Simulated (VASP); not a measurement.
Wanted: the native input for a VASP 6.6.1 run.

```
Task                   : single point
Functional             : PBEsol
Potentials or basis    : VASP PAW PBE potentials, release 64 (Si, S, H)
Cutoff                 : 400 eV
k mesh                 : 9 × 9 × 1
Occupations            : gaussian, width 0.03 eV
Spin                   : no spin polarisation
Dipole correction      : yes
Further INCAR settings : ALGO = Normal; EDIFF = 1e-06; NBANDS = 40; NELMDL = -8
```

The structure of Si5HS (f.alt) lies in POSCAR:

```
Si5HS
1.0
    3.8421904868      0.0000000000      0.0000000000
   -1.9210951935      3.3274346086      0.0000000000
    0.0000000000      0.0000000000     32.0327872169
Si S H
10 2 2
Direct
    0.0115907608      0.0060476199      0.2921718730
    0.6777580173      0.3390779640      0.3164229056
    0.6663350629      0.3331205305      0.3898888318
    0.3329653161      0.6664317760      0.4143556354
    0.3333191091      0.6666536391      0.4877720195
   -0.0000355183     -0.0000109619      0.5122266107
    0.0003187284      0.0002111659      0.5856430034
    0.6669480766      0.3335219743      0.6101095655
    0.6555468846      0.3275743729      0.6835754594
    0.3217123309      0.6606038256      0.7078268420
    0.2749839391      0.6375516225      0.7750263743
    0.0584603849      0.0291691781      0.2249735481
    0.6814636620      0.8401716020      0.7815831128
   -0.3480337544     -0.1734573090      0.2184273366
```

One way to write it, as run:

INCAR

```
ALGO = Normal
DIPOL = 0.5 0.5 0.500
EDIFF = 1E-6
ENCUT = 400
GGA = PS
GGA_COMPAT = False
IDIPOL = 3
ISIF = 2
ISMEAR = 0
LASPH = True
LCHARG = False
LDIPOL = True
LREAL = False
LWAVE = False
NBANDS = 40
NELM = 120
NELMDL = -8
PREC = Accurate
SIGMA = 0.03
```

KPOINTS

```
k-points
0
Gamma
  9 9 1
```

Potentials or basis: VASP PAW PBE potentials, release 64 (Si, S, H).

Launch:

```console
$ cat potpaw_PBE.64/Si/POTCAR potpaw_PBE.64/S/POTCAR potpaw_PBE.64/H/POTCAR > POTCAR
$ mpirun -np 1 vasp_std > vasp.out
```

Results of the run:

```json
{
  "Largest force": "0.033 eV/Å",
  "Band gap on the k mesh": "0.52 eV, indirect (least direct gap 1.31 eV)"
}
```

Caveat: the PAW data sets were made with another functional, which shifts forces and pressure a little.

Run time: 14 min on 1 thread of Intel(R) Xeon(R) Platinum 8488C (Sapphire Rapids) (shared host), peak memory 0.65 GiB.
